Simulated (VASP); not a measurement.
# Cu (I4/mmm) in VASP: a series of runs, part 2 of 2

VASP 6.6.1. Earlier steps stand in the parts before.

### 5 Single point, LDA (11.80 Å³/atom)

The input, INCAR:

```
SYSTEM = Cu
ALGO = Fast
EDIFF = 1E-6
ENCUT = 520
ISIF = 2
ISMEAR = 0
LASPH = .TRUE.
LCHARG = .TRUE.
LELF = .TRUE.
LREAL = .FALSE.
LVHAR = .TRUE.
LWAVE = .FALSE.
NBANDS = 12
NELM = 100
PREC = Accurate
SIGMA = 0.15
```

The input, KPOINTS:

```
k-points
0
G
  24 24 24
  0 0 0
```

The input, POSCAR:

```
Cu
1.0
   -1.5093039165      1.5093039165      1.2954355515
    1.5093039165     -1.5093039165      1.2954355515
    1.5093039165      1.5093039165     -1.2954355515
Cu
1
Direct
    0.0000000000      0.0000000000      0.0000000000
```

Potentials or basis: VASP PAW LDA potentials, release 64 (Cu).

On the command line:

```sh
$ cat potpaw_LDA.64/Cu/POTCAR > POTCAR
$ mpirun -np 1 vasp_std > vasp.out
```

OUTCAR:

```text
SYSTEM = Cu
   EDIFF = 1E-6
   ENCUT = 520
   ISIF = 2
   ISMEAR = 0
   LASPH = .TRUE.
   LREAL = .FALSE.
   NELM = 100
   PREC = Accurate

 ion  position               nearest neighbor table
   1  0.000  0.000  0.000-

  LATTYP: Found a body centered tetragonal cell.
 ALAT       =     3.0186078330
 C/A-ratio  =     0.8583000000

  Lattice vectors:

 A1 = (  -1.5093039165,   1.5093039165,   1.2954355515)
 A2 = (   1.5093039165,  -1.5093039165,   1.2954355515)
 A3 = (   1.5093039165,   1.5093039165,  -1.2954355515)

Analysis of symmetry for initial positions (statically):
=====================================================================
 Subroutine PRICEL returns:
 Original cell was already a primitive cell.

 Routine SETGRP: Setting up the symmetry group for a
 body centered tetragonal supercell.

 Subroutine GETGRP returns: Found 16 space group operations
 (whereof 16 operations were pure point group operations)
 out of a pool of 16 trial point group operations.

The static configuration has the point symmetry D_4h.

Analysis of symmetry for dynamics (positions and initial velocities):
=====================================================================
 Subroutine PRICEL returns:
 Original cell was already a primitive cell.

 Routine SETGRP: Setting up the symmetry group for a
 body centered tetragonal supercell.

 Subroutine GETGRP returns: Found 16 space group operations
 (whereof 16 operations were pure point group operations)
 out of a pool of 16 trial point group operations.

The dynamic configuration has the point symmetry D_4h.

 Subroutine INISYM returns: Found 16 space group operations
 (whereof 16 operations are pure point group operations),
 and found     1 'primitive' translations

----------------------------------------------------------------------------------------

                                     Primitive cell

  volume of cell :      11.8040

  direct lattice vectors                    reciprocal lattice vectors
    -1.509303916  1.509303916  1.295435552     0.000000000  0.331278541  0.385970571
     1.509303916 -1.509303916  1.295435552     0.331278541  0.000000000  0.385970571
     1.509303916  1.509303916 -1.295435552     0.331278541  0.331278541  0.000000000

  length of vectors
     2.496827966  2.496827966  2.496827966     0.508644035  0.508644035  0.468498606

  position of ions in fractional coordinates (direct lattice)
     0.000000000  0.000000000  0.000000000

  ion indices of the primitive-cell ions
   primitive index   ion index
                 1           1

----------------------------------------------------------------------------------------

 KPOINTS: k-points

Automatic generation of k-mesh.
 Grid dimensions read from file:
 generate k-points for:   24   24   24

 Generating k-lattice:

  Cartesian coordinates                     Fractional coordinates (reciprocal lattice)
     0.000000000  0.013803273  0.016082107     0.041666667 -0.000000000  0.000000000
     0.013803273  0.000000000  0.016082107    -0.000000000  0.041666667  0.000000000
     0.013803273  0.013803273  0.000000000     0.000000000  0.000000000  0.041666667

  Length of vectors
     0.021193501  0.021193501  0.019520775

  Shift w.r.t. Gamma in fractional coordinates (k-lattice)
     0.000000000  0.000000000  0.000000000

 Subroutine IBZKPT returns following result:
 ===========================================

 Found   1063 irreducible k-points:

 Following reciprocal coordinates:
            Coordinates               Weight
  0.000000  0.000000  0.000000      1.000000
  0.041667  0.000000 -0.000000      8.000000
  0.083333  0.000000 -0.000000      8.000000
  0.125000  0.000000  0.000000      8.000000
  0.166667  0.000000  0.000000      8.000000
  0.208333  0.000000 -0.000000      8.000000
[... 16 lines left out ...]
  0.416667  0.041667 -0.000000     16.000000
  0.458333  0.041667 -0.000000     16.000000
 [... further k-points ...]
   k-points           NKPTS =   1063   k-points in BZ     NKDIM =   1063   number of bands    NBANDS=     12
   number of dos      NEDOS =    301   number of ions     NIONS =      1
   total plane-waves  NPLWV =   8000
   dimension x,y,z NGX =    20 NGY =   20 NGZ =   20
   dimension x,y,z NGXF=    40 NGYF=   40 NGZF=   40
   ions per type =               1
   NGX,Y,Z   is equivalent  to a cutoff of  13.32, 13.32, 13.32 a.u.
   NGXF,Y,Z  is equivalent  to a cutoff of  26.63, 26.63, 26.63 a.u.
 SYSTEM =  Cu
   PREC   = accura    normal or accurate (medium, high low for compatibility)
   ISTART =      0    job   : 0-new  1-cont  2-samecut
   ICHARG =      2    charge: 1-file 2-atom 10-const
   ISPIN  =      1    spin polarized calculation?
   LNONCOLLINEAR =      F non collinear calculations
   LSORBIT =      F    spin-orbit coupling
   LASPH  =      T    aspherical Exc in radial PAW
   ENCUT  =  520.0 eV  38.22 Ry    6.18 a.u.   4.64  4.64  4.64*2*pi/ulx,y,z
   NELM   =    100;   NELMIN=  2; NELMDL= -5     # of ELM steps
   EDIFF  = 0.1E-05   stopping-criterion for ELM
   LREAL  =      F    real-space projection
   EDIFFG = 0.1E-04   stopping-criterion for IOM
   NSW    =      0    number of steps for IOM
   IBRION =     -1    ionic relax: 0-MD 1-quasi-New 2-CG
   NFREE  =      0    steps in history (QN), initial steepest desc. (CG)
   ISIF   =      2    stress and relaxation
   ISYM   =      2    0-nonsym 1-usesym 2-fastsym
   POTIM  = 0.5000    time-step for ionic-motion
   TEBEG  =    0.0;   TEEND  =   0.0 temperature during run
   PSTRESS=    0.0 pullay stress
   NELECT =      11.0000    total number of electrons
   NUPDOWN=      -1.0000    fix difference up-down
   EMIN   =  10.00;   EMAX   =-10.00  energy-range for DOS
   EFERMI =   0.00;   METHOD = LEGACY
   ISMEAR =     0;   SIGMA  =   0.15  broadening in eV -4-tet -1-fermi 0-gaus
   EFERMI_NEDOS =   21; number of points for ismear=-14 and -15
   IALGO  =     68    algorithm
   IMIX   =      4    mixing-type and parameters
     AMIX     =   0.40;   BMIX     =  1.00
     AMIX_MAG =   1.60;   BMIX_MAG =  1.00
  volume/ion in A,a.u.               =      11.80        79.66
  Fermi-wavevector in a.u.,A,eV,Ry     =   1.599052  3.021771 34.789664  2.556968
  Thomas-Fermi vector in A             =   2.696406
   LORBIT       =      0    0 simple, 1 ext, 2 COOP (PROOUT), +10 PAW based schemes
   GGA     = CA    functional components
   LHFCALC =     F    Hartree Fock is set to
   AEXX    =    0.0000 exact exchange contribution
   IVDW    =     0    specifies the selected vdW correction
   LEPSILON=     F    determine dielectric tensor
   LRPA    =     F    only Hartree local field effects (RPA)
 non-spin polarized calculation
 RMM-DIIS sequential band-by-band and
 Gauss-broadening in eV      SIGMA  =   0.15
  energy-cutoff  :      520.00
  volume of cell :       11.80
 maximum number of plane-waves:       332
   NGX =  9   NGY =  9   NGZ =  9

 number of electron      11.0000003 magnetization

 Free energy of the ion-electron system (eV)
  ---------------------------------------------------
  ext. energy  EPLUGINS =         0.00000000
  ---------------------------------------------------
  free energy    TOTEN  =        -4.63678734 eV

  energy without entropy =       -4.63259845  energy(sigma->0) =       -4.63469289

 E-fermi :   7.3555     XC(G=0): -13.1020

 val. band max:        7.3545366390   @ k =   0.5000   0.1250   0.0833
 cond. band min:       7.3573162935   @ k =   0.2083   0.1667   0.1250
 fundamental gap:      0.0027796545
 Fermi energy:         7.3555141542

 k-point     1 :       0.0000    0.0000    0.0000
  band No.  band energies     occupation
      1      -2.0023      2.00000
      2       3.8245      2.00000
      3       4.4749      2.00000
      4       4.4749      2.00000
      5       4.7586      2.00000
      6       5.4654      2.00000
      7      30.1380      0.00000
      8      30.1380      0.00000
      9      33.8386      0.00000
     10      34.7354      0.00000
     11      35.2762      0.00000
     12      36.1098      0.00000
[... 331 lines left out ...]
 k-point    24 :       0.4583    0.0417   -0.0000
  band No.  band energies     occupation
      1       2.3538      2.00000
      2       3.2878      2.00000
      3       5.1115      2.00000
      4       5.6104      2.00000
      5       5.8212      2.00000
      6       7.3692      0.89763
      7      12.4904      0.00000
      8      23.0235      0.00000
      9      23.6257      0.00000
     10      28.1477      0.00000
     11      30.9267      0.00000
     12      38.9787      0.00000

 [... further k-points ...]

------------------------ aborting loop because EDIFF is reached ----------------------------------------

  FORCE on cell =-STRESS in cart. coord.  units (eV):
  Direction    XX          YY          ZZ          XY          YZ          ZX
  --------------------------------------------------------------------------------------
  -------------------------------------------------------------------------------------
  Total       -0.8270759     -0.8270759     -0.6452174      0.0000000     -0.0000000      0.0000000
  in kB     -112.2604358   -112.2604358    -87.5764694      0.0000000     -0.0000000      0.0000000
  external PRESSURE =    -104.0324470 kB  Pullay stress =       0.0000000 kB

 VOLUME and BASIS-vectors are now :
 -----------------------------------------------------------------------------
  energy-cutoff  :      520.00
  volume of cell :       11.80
      direct lattice vectors                 reciprocal lattice vectors
    -1.509303916  1.509303916  1.295435552     0.000000000  0.331278541  0.385970571
     1.509303916 -1.509303916  1.295435552     0.331278541  0.000000000  0.385970571
     1.509303916  1.509303916 -1.295435552     0.331278541  0.331278541  0.000000000

 POSITION                                       TOTAL-FORCE (eV/Angst)
 -----------------------------------------------------------------------------------
      0.00000      0.00000      0.00000        -0.000000     -0.000000     -0.000000
 -----------------------------------------------------------------------------------
    total drift:                                0.000000     -0.000000      0.000000

  FREE ENERGIE OF THE ION-ELECTRON SYSTEM (eV)
  ---------------------------------------------------
  free  energy   TOTEN  =        -4.6367873393 eV

  energy  without entropy=       -4.6325984495  energy(sigma->0) =       -4.63469289
```

stdout:

```text
POSCAR found type information on POSCAR Cu
 POSCAR found :  1 types and       1 ions
 scaLAPACK will be used
 LDA part: xc-table for (Slater(with rela. corr.)+CA(PZ))
 , standard interpolation
 POSCAR, INCAR and KPOINTS ok, starting setup
 FFT: planning ... GRIDC
 FFT: planning ... GRID_SOFT
 FFT: planning ... GRID
 WAVECAR not read
 entering main loop
WARNING in EDDRMM: call to ZHEGV failed, returncode =   6  3      8
WARNING in EDDRMM: call to ZHEGV failed, returncode =   6  3      9
WARNING in EDDRMM: call to ZHEGV failed, returncode =   6  3     10
WARNING in EDDRMM: call to ZHEGV failed, returncode =   6  3      9
```

It took 60 s on 1 thread of Intel Xeon 6975P-C (Granite Rapids), shared host; peak memory 0.24 GiB.

Results:

```yaml
Free_energy: -4.6368 eV
Pressure: -10.4 GPa
Band_gap_on_the_k_mesh: zero (an odd number of electrons rules out a gap without spin polarisation)
```

Levels at points of the mesh, in eV from the Fermi level:
```tsv
k point	band 2	band 3	band 4	band 5	band 6	band 7	band 8	band 9	band 10	band 11
(0.00, 0.00, 0.00)	-3.53	-2.88	-2.88	-2.60	-1.89	22.78	22.78	26.48	27.38	27.92
(0.50, 0.00, 0.00)	-4.08	-2.22	-1.69	-1.44	-0.10	5.01	16.17	16.35	20.38	23.22
(0.50, 0.50, 0.00)	-3.32	-2.68	-2.18	-1.47	-1.27	3.27	20.52	20.79	24.22	26.72
(0.50, 0.50, 0.50)	-4.66	-1.62	-1.62	-1.48	6.33	6.33	12.29	12.36	12.64	18.65
```

Caveat: the cell stands under tension.

### 6 Overview

```tsv
cell	further INCAR settings	gap on the mesh (eV)	pressure (GPa)
a = 2.502 Å, angles 104.9, 104.9, 119.0°, 1 atom	ALGO = Fast; EDIFF = 1e-06; NBANDS = 12	none	-9.9
a = 2.492 Å, angles 106.3, 106.3, 115.9°, 1 atom	ALGO = Fast; EDIFF = 1e-07; NBANDS = 12	none	-10.4
a = 2.489 Å, angles 107.1, 107.1, 114.4°, 1 atom	ALGO = Fast; EDIFF = 1e-07; NBANDS = 12	none	-10.6
a = 2.497 Å, angles 105.6, 105.6, 117.5°, 1 atom	ALGO = Fast; EDIFF = 1e-06; NBANDS = 12	none	-10.4
```

Alike in all rows: task single point; level LDA; potentials or basis VASP PAW LDA potentials, release 64 (Cu); no spin polarisation; k mesh 24 × 24 × 24; cutoff (eV) 520; smearing gaussian 0.15 eV.

Caveats: the cell stands under tension (at least some runs); the stress differs along the axes, from -12 to -7 GPa (at least some runs).

Total energies depend on the potentials used, so only differences within one code and one set of settings carry meaning.
